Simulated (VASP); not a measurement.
# Cd3O4 (R-3m) in VASP: single point with PBE

Aim: the single point of Cd3O4 with PBE.

Everything below comes from runs of VASP 6.6.1. Logs are shortened: lines on timing, memory, paths and dates and some standing lists are left out, and cuts for length are marked.

## 1. The cell of the first run

It takes space group R-3m (No. 166, trigonal). The conventional cell has a = 3.433 Å, b = 3.433 Å, c = 27.950 Å, α = 90.00°, β = 90.00°, γ = 120.00°. Within 3.1 Å of Cd (site symmetry -3m) lie 6 O at 2.36 Å. Cd (site symmetry 3m) has 6 O at 2.17 to 2.49 Å within 2.9 Å. Within 2.9 Å of O (site symmetry 3m) lie 3 Cd at 2.17 Å and 3 O at 2.79 Å. O (site symmetry 3m) has 6 Cd at 2.36 to 2.49 Å and 6 O at 3.11 to 3.23 Å within 3.3 Å.

## 2. Single point, PBE

Contents of INCAR:

```
PREC = Accurate
ENCUT = 700
EDIFF = 1E-6
ISMEAR = 0
SIGMA = 0.1
LREAL = F
LASPH = T
NELM = 120
ALGO = Normal
ISIF = 2
LWAVE = F
LCHARG = F
GGA = PE
NBANDS = 51
GGA_COMPAT = F
```

Contents of KPOINTS:

```
regular mesh
0
Gamma
  6 6 6
```

Contents of POSCAR:

```
Cd3O4
1.0
    1.7164753218      0.9910074891      9.3167379374
   -1.7164753218      0.9910074891      9.3167379374
    0.0000000000     -1.9820149782      9.3167379374
Cd O
3 4
Direct
    0.0000000000      0.0000000000      0.0000000000
    0.5668315852      0.5668315852      0.5668315852
    0.4331684148      0.4331684148      0.4331684148
    0.8683495138      0.8683495138      0.8683495138
    0.1316504862      0.1316504862      0.1316504862
    0.7124018247      0.7124018247      0.7124018247
    0.2875981753      0.2875981753      0.2875981753
```

Potentials or basis: VASP PAW PBE potentials, release 64 (Cd_sv_GW, O).

Run with:

```bash
$ cat potpaw_PBE.64/Cd_sv_GW/POTCAR potpaw_PBE.64/O/POTCAR > POTCAR
$ mpirun -np 1 vasp_std > vasp.out
```

OUTCAR:

```text
PREC = Accurate
   ENCUT = 700
   EDIFF = 1E-6
   ISMEAR = 0
   LREAL = F
   LASPH = T
   NELM = 120
   ISIF = 2
   GGA = PE

 ion  position               nearest neighbor table
   1  0.000  0.000  0.000-
   2  0.567  0.567  0.567-   4 2.17   4 2.17   4 2.17
   3  0.433  0.433  0.433-   5 2.17   5 2.17   5 2.17
   4  0.868  0.868  0.868-   2 2.17   2 2.17   2 2.17
   5  0.132  0.132  0.132-   3 2.17   3 2.17   3 2.17
   6  0.712  0.712  0.712-
   7  0.288  0.288  0.288-

  LATTYP: Found a trigonal (rhomboedric) cell.
 ALAT       =     9.5252290874
 COS(alpha) =     0.9350537224

  Lattice vectors:

 A1 = (   1.7164753218,   0.9910074891,   9.3167379374)
 A2 = (  -1.7164753218,   0.9910074891,   9.3167379374)
 A3 = (   0.0000000000,  -1.9820149782,   9.3167379374)

Analysis of symmetry for initial positions (statically):
=====================================================================
 Subroutine PRICEL returns:
 Original cell was already a primitive cell.

 Routine SETGRP: Setting up the symmetry group for a
 trigonal (rhombohedral) supercell.

 Subroutine GETGRP returns: Found 12 space group operations
 (whereof 12 operations were pure point group operations)
 out of a pool of 12 trial point group operations.

The static configuration has the point symmetry D_3d.

Analysis of symmetry for dynamics (positions and initial velocities):
=====================================================================
 Subroutine PRICEL returns:
 Original cell was already a primitive cell.

 Routine SETGRP: Setting up the symmetry group for a
 trigonal (rhombohedral) supercell.

 Subroutine GETGRP returns: Found 12 space group operations
 (whereof 12 operations were pure point group operations)
 out of a pool of 12 trial point group operations.

The dynamic configuration has the point symmetry D_3d.

 Subroutine INISYM returns: Found 12 space group operations
 (whereof 12 operations are pure point group operations),
 and found     1 'primitive' translations

----------------------------------------------------------------------------------------

                                     Primitive cell

  volume of cell :      95.0889

  direct lattice vectors                    reciprocal lattice vectors
     1.716475322  0.991007489  9.316737937     0.291294605  0.168179018  0.035777902
    -1.716475322  0.991007489  9.316737937    -0.291294605  0.168179018  0.035777902
     0.000000000 -1.982014978  9.316737937     0.000000000 -0.336358037  0.035777902

  length of vectors
     9.525229087  9.525229087  9.525229087     0.338255506  0.338255506  0.338255506

  position of ions in fractional coordinates (direct lattice)
     0.000000000  0.000000000  0.000000000
     0.566831585  0.566831585  0.566831585
     0.433168415  0.433168415  0.433168415
     0.868349514  0.868349514  0.868349514
     0.131650486  0.131650486  0.131650486
     0.712401825  0.712401825  0.712401825
     0.287598175  0.287598175  0.287598175

  ion indices of the primitive-cell ions
   primitive index   ion index
                 1           1
                 2           2
                 3           3
                 4           4
                 5           5
                 6           6
                 7           7

----------------------------------------------------------------------------------------

 KPOINTS: regular mesh

Automatic generation of k-mesh.
 Grid dimensions read from file:
 generate k-points for:    6    6    6

 Generating k-lattice:

  Cartesian coordinates                     Fractional coordinates (reciprocal lattice)
     0.048549101  0.028029836  0.005962984     0.166666667  0.000000000  0.000000000
    -0.048549101  0.028029836  0.005962984     0.000000000  0.166666667  0.000000000
     0.000000000 -0.056059673  0.005962984     0.000000000  0.000000000  0.166666667

  Length of vectors
     0.056375918  0.056375918  0.056375918

  Shift w.r.t. Gamma in fractional coordinates (k-lattice)
     0.000000000  0.000000000  0.000000000

 Subroutine IBZKPT returns following result:
 ===========================================

 Found     32 irreducible k-points:

 Following reciprocal coordinates:
            Coordinates               Weight
  0.000000  0.000000  0.000000      1.000000
  0.166667 -0.000000  0.000000      6.000000
  0.333333 -0.000000  0.000000      6.000000
  0.500000 -0.000000  0.000000      3.000000
  0.166667  0.166667  0.000000      6.000000
  0.333333  0.166667  0.000000     12.000000
[... 16 lines left out ...]
  0.500000  0.500000  0.166667      6.000000
 -0.333333  0.500000  0.166667     12.000000
 [... further k-points ...]
   k-points           NKPTS =     32   k-points in BZ     NKDIM =     32   number of bands    NBANDS=     51
   number of dos      NEDOS =    301   number of ions     NIONS =      7
   total plane-waves  NPLWV = 592704
   dimension x,y,z NGX =    84 NGY =   84 NGZ =   84
   dimension x,y,z NGXF=   168 NGYF=  168 NGZF=  168
   ions per type =               3   4
   NGX,Y,Z   is equivalent  to a cutoff of  14.66, 14.66, 14.66 a.u.
   NGXF,Y,Z  is equivalent  to a cutoff of  29.32, 29.32, 29.32 a.u.
 SYSTEM =  unknown system
   PREC   = accura    normal or accurate (medium, high low for compatibility)
   ISTART =      0    job   : 0-new  1-cont  2-samecut
   ICHARG =      2    charge: 1-file 2-atom 10-const
   ISPIN  =      1    spin polarized calculation?
   LNONCOLLINEAR =      F non collinear calculations
   LSORBIT =      F    spin-orbit coupling
   LASPH  =      T    aspherical Exc in radial PAW
   ENCUT  =  700.0 eV  51.45 Ry    7.17 a.u.  20.55 20.55 20.55*2*pi/ulx,y,z
   NELM   =    120;   NELMIN=  2; NELMDL= -5     # of ELM steps
   EDIFF  = 0.1E-05   stopping-criterion for ELM
   LREAL  =      F    real-space projection
   EDIFFG = 0.1E-04   stopping-criterion for IOM
   NSW    =      0    number of steps for IOM
   IBRION =     -1    ionic relax: 0-MD 1-quasi-New 2-CG
   NFREE  =      0    steps in history (QN), initial steepest desc. (CG)
   ISIF   =      2    stress and relaxation
   ISYM   =      2    0-nonsym 1-usesym 2-fastsym
   POTIM  = 0.5000    time-step for ionic-motion
   TEBEG  =    0.0;   TEEND  =   0.0 temperature during run
   PSTRESS=    0.0 pullay stress
   NELECT =      84.0000    total number of electrons
   NUPDOWN=      -1.0000    fix difference up-down
   EMIN   =  10.00;   EMAX   =-10.00  energy-range for DOS
   EFERMI =   0.00;   METHOD = LEGACY
   ISMEAR =     0;   SIGMA  =   0.10  broadening in eV -4-tet -1-fermi 0-gaus
   EFERMI_NEDOS =   21; number of points for ismear=-14 and -15
   IALGO  =     38    algorithm
   IMIX   =      4    mixing-type and parameters
     AMIX     =   0.40;   BMIX     =  1.00
     AMIX_MAG =   1.60;   BMIX_MAG =  1.00
  volume/ion in A,a.u.               =      13.58        91.67
  Fermi-wavevector in a.u.,A,eV,Ry     =   1.570814  2.968408 33.571778  2.467456
  Thomas-Fermi vector in A             =   2.672491
   LORBIT       =      0    0 simple, 1 ext, 2 COOP (PROOUT), +10 PAW based schemes
   GGA     = PE    functional components
   LHFCALC =     F    Hartree Fock is set to
   AEXX    =    0.0000 exact exchange contribution
   IVDW    =     0    specifies the selected vdW correction
   LEPSILON=     F    determine dielectric tensor
   LRPA    =     F    only Hartree local field effects (RPA)
 non-spin polarized calculation
 Gauss-broadening in eV      SIGMA  =   0.10
  energy-cutoff  :      700.00
  volume of cell :       95.09
 maximum number of plane-waves:      4037
 NGX is ok and might be reduce to    84
   NGX = 41   NGY = 41   NGZ = 41

 number of electron      84.0000001 magnetization

 Free energy of the ion-electron system (eV)
  ---------------------------------------------------
  ext. energy  EPLUGINS =         0.00000000
  ---------------------------------------------------
  free energy    TOTEN  =       -26.13744149 eV

  energy without entropy =      -26.09136958  energy(sigma->0) =      -26.11440554

 E-fermi :   3.2228     XC(G=0): -11.2244

 val. band max:        3.2200283278   @ k =  -0.1667   0.1667   0.1667
 cond. band min:       3.2239912460   @ k =   0.3333   0.1667   0.1667
 fundamental gap:      0.0039629182
 Fermi energy:         3.2228380258

 k-point     1 :       0.0000    0.0000    0.0000
  band No.  band energies     occupation
      1     -97.2724      2.00000
      2     -97.0833      2.00000
      3     -97.0833      2.00000
      4     -58.3648      2.00000
      5     -58.3365      2.00000
      6     -58.3365      2.00000
[... 43 lines left out ...]
     50      15.2531      0.00000
     51      16.3445      0.00000

 k-point     2 :       0.1667   -0.0000    0.0000
  band No.  band energies     occupation
      1     -97.2723      2.00000
      2     -97.0832      2.00000
      3     -97.0832      2.00000
      4     -58.3646      2.00000
      5     -58.3384      2.00000
      6     -58.3370      2.00000
[... 43 lines left out ...]
     50      14.7096      0.00000
     51      15.6105      0.00000

 k-point     3 :       0.3333   -0.0000    0.0000
  band No.  band energies     occupation
      1     -97.2721      2.00000
      2     -97.0830      2.00000
      3     -97.0830      2.00000
      4     -58.3641      2.00000
      5     -58.3424      2.00000
      6     -58.3380      2.00000
[... 43 lines left out ...]
     50      13.4748      0.00000
     51      13.6297      0.00000
[... 1027 lines left out ...]
 k-point    23 :       0.5000    0.5000    0.1667
  band No.  band energies     occupation
      1     -97.2721      2.00000
      2     -97.0830      2.00000
      3     -97.0830      2.00000
      4     -58.3641      2.00000
      5     -58.3424      2.00000
      6     -58.3380      2.00000
[... 43 lines left out ...]
     50      13.7115      0.00000
     51      14.5325      0.00000

 k-point    24 :      -0.3333    0.5000    0.1667
  band No.  band energies     occupation
      1     -97.2720      2.00000
      2     -97.0829      2.00000
      3     -97.0829      2.00000
      4     -58.3639      2.00000
      5     -58.3434      2.00000
      6     -58.3395      2.00000
[... 43 lines left out ...]
     50      12.9873      0.00000
     51      13.9632      0.00000

 [... further k-points ...]

------------------------ aborting loop because EDIFF is reached ----------------------------------------

  FORCE on cell =-STRESS in cart. coord.  units (eV):
  Direction    XX          YY          ZZ          XY          YZ          ZX
  --------------------------------------------------------------------------------------
  -------------------------------------------------------------------------------------
  Total       -0.1242882     -0.1242882     -0.3094155      0.0000000      0.0000000      0.0000000
  in kB       -2.0941649     -2.0941649     -5.2134235      0.0000000      0.0000000      0.0000000
  external PRESSURE =      -3.1339178 kB  Pullay stress =       0.0000000 kB

 VOLUME and BASIS-vectors are now :
 -----------------------------------------------------------------------------
  energy-cutoff  :      700.00
  volume of cell :       95.09
      direct lattice vectors                 reciprocal lattice vectors
     1.716475322  0.991007489  9.316737937     0.291294605  0.168179018  0.035777902
    -1.716475322  0.991007489  9.316737937    -0.291294605  0.168179018  0.035777902
     0.000000000 -1.982014978  9.316737937     0.000000000 -0.336358037  0.035777902

 POSITION                                       TOTAL-FORCE (eV/Angst)
 -----------------------------------------------------------------------------------
      0.00000      0.00000      0.00000         0.000000     -0.000000      0.000000
      0.00000      0.00000     15.84306         0.000000     -0.000000     -0.002415
      0.00000      0.00000     12.10715         0.000000      0.000000      0.002415
      0.00000      0.00000     24.27055         0.000000      0.000000      0.011266
      0.00000      0.00000      3.67966         0.000000     -0.000000     -0.011266
      0.00000      0.00000     19.91178         0.000000      0.000000     -0.001827
      0.00000      0.00000      8.03843         0.000000      0.000000      0.001827
 -----------------------------------------------------------------------------------
    total drift:                               -0.000000     -0.000000      0.000000

  FREE ENERGIE OF THE ION-ELECTRON SYSTEM (eV)
  ---------------------------------------------------
  free  energy   TOTEN  =       -26.1374414928 eV

  energy  without entropy=      -26.0913695805  energy(sigma->0) =      -26.11440554
```

Run time: 52 min. Hardware: 1 thread of AMD EPYC 9R45 (Zen 5), shared host; peak memory 1.1 GiB.

Results:

* Free energy: -26.1374 eV
* Pressure: -0.3 GPa
* Largest force: 0.011 eV/Å
* Band gap on the k mesh: zero (bands 42 and 43 overlap by 0.40 eV)

Forces on the atoms (eV/Å):
```
Cd   0.000  0.000  0.000
Cd   0.000  0.000 -0.002
Cd   0.000  0.000  0.002
O    0.000  0.000  0.011
O    0.000  0.000 -0.011
O    0.000  0.000 -0.002
O    0.000  0.000  0.002
```

Levels at points of the mesh, in eV from the Fermi level:
| k point | band 40 | band 41 | band 42 | band 43 | band 44 | band 45 |
| --- | --- | --- | --- | --- | --- | --- |
| (0.00, 0.00, 0.00) | 0.03 | 0.03 | 0.19 | 0.19 | 1.17 | 3.91 |
| (0.50, 0.00, 0.00) | -0.48 | -0.23 | -0.07 | -0.06 | 4.93 | 5.72 |
| (0.50, 0.50, 0.00) | -0.75 | -0.69 | -0.08 | 0.16 | 4.95 | 5.78 |
| (0.50, 0.50, 0.50) | -0.13 | -0.13 | 0.28 | 0.28 | 2.02 | 2.96 |

Caveat: semilocal functionals underestimate gaps, and a narrow one can read as zero.
